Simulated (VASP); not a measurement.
Se, 4 atoms in the cell. The structure is hexagonal, space group P6_3mc (No. 186). Conventional cell: a = 3.642 Å, b = 3.642 Å, c = 10.011 Å, α = 90.00°, β = 90.00°, γ = 120.00°. Within 2.8 Å of Se (site symmetry 3m) lie 3 Se at 2.10 Å. Within 2.8 Å of Se (site symmetry 3m) lie 3 Se at 2.10 Å. 

```yaml
Program: VASP 6.6.1
Task: single point
Functional: PBE
Potentials_or_basis: VASP PAW PBE potentials, release 64 (Se)
Cutoff: 500 eV
k_mesh: 6 × 6 × 2
Occupations: gaussian, width 0.1 eV
Spin: no spin polarisation
Dipole_correction: no
Further_INCAR_settings: ALGO = Normal; EDIFF = 1e-06; NBANDS = 20
```

Potentials or basis: VASP PAW PBE potentials, release 64 (Se).

Launch:

```sh
$ cat potpaw_PBE.64/Se/POTCAR > POTCAR
$ mpirun -np 1 vasp_std > vasp.out
```

Hardware: 1 thread of Intel(R) Xeon(R) Platinum 8259CL CPU @ 2.50GHz (Skylake/Cascade Lake) (shared host).

Estimate the wall time of this run.

It took 29 s on 1 thread of Intel(R) Xeon(R) Platinum 8259CL CPU @ 2.50GHz (Skylake/Cascade Lake) (shared host), peak memory 0.23 GiB. Counts: scf iterations 12, k points 14.
